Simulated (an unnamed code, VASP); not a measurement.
# Two plane-wave programs on Mg5Se2

```
CELL_PARAMETERS angstrom
3.60000 0.00000 0.00000
-1.80000 3.11769 0.00000
0.00000 0.00000 12.03000
ATOMIC_POSITIONS crystal
Mg 0.00000 0.00000 0.00000
Mg 0.66667 0.33333 0.27000
Mg 0.33333 0.66667 0.73000
Mg 0.66667 0.33333 0.58000
Mg 0.33333 0.66667 0.42000
Se 0.66667 0.33333 0.86500
Se 0.33333 0.66667 0.13500
```

Alike in both runs: task relaxation of cell and atoms; functional PBE; k mesh 5 × 5 × 2; occupations gaussian, width 0.2 eV; no spin polarisation.

|  | VASP | unnamed code |
| --- | --- | --- |
| version | VASP 6.6.1 | unnamed code |
| potentials or method | VASP PAW PBE potentials, release 64 (Mg, Se), cutoff 600 eV | scalar-relativistic, plane waves, PAW |
| valence electrons in the cell | 22 | 82 |

```tsv
	VASP	unnamed code	unnamed code less VASP
gap on the k mesh at the Fermi level, each at its own relaxed structure (eV)	none	none	-
relaxed volume (Å³/atom)	23.92	23.94	+0.022
relaxed cell length with the largest relative difference (Å)	13.651	13.630	-0.0212
```

A gap of «none» marks a metal or a gap that the smearing closes. VASP's potentials hold 22 valence electrons a cell and the unnamed code's 82, so a difference there can come from the potentials and not from the codes.

The k mesh is coarse, so the values compare programs but aren't converged. Noted on VASP's run: the volume moved by over 15 %.

Time and hardware:

|  | VASP | unnamed code |
| --- | --- | --- |
| wall time | not given | 14 s |
| run on | 1 core | 1 thread |
| processor | Intel Xeon 6975P-C (Granite Rapids) | Intel Xeon 6975P-C (Granite Rapids) |
| launch command | `mpirun -np 1 vasp_std > vasp.out` | `dft run input.yaml --threads 1 --pin off --max-ram 2560MiB --backend cpu --events-out ev --progress --plain --runs-dir out` |

Each run was timed once on a host shared with other jobs, which can slow it. The unnamed code's time covers its whole relaxation, of 5 steps. The unnamed code was a development build.
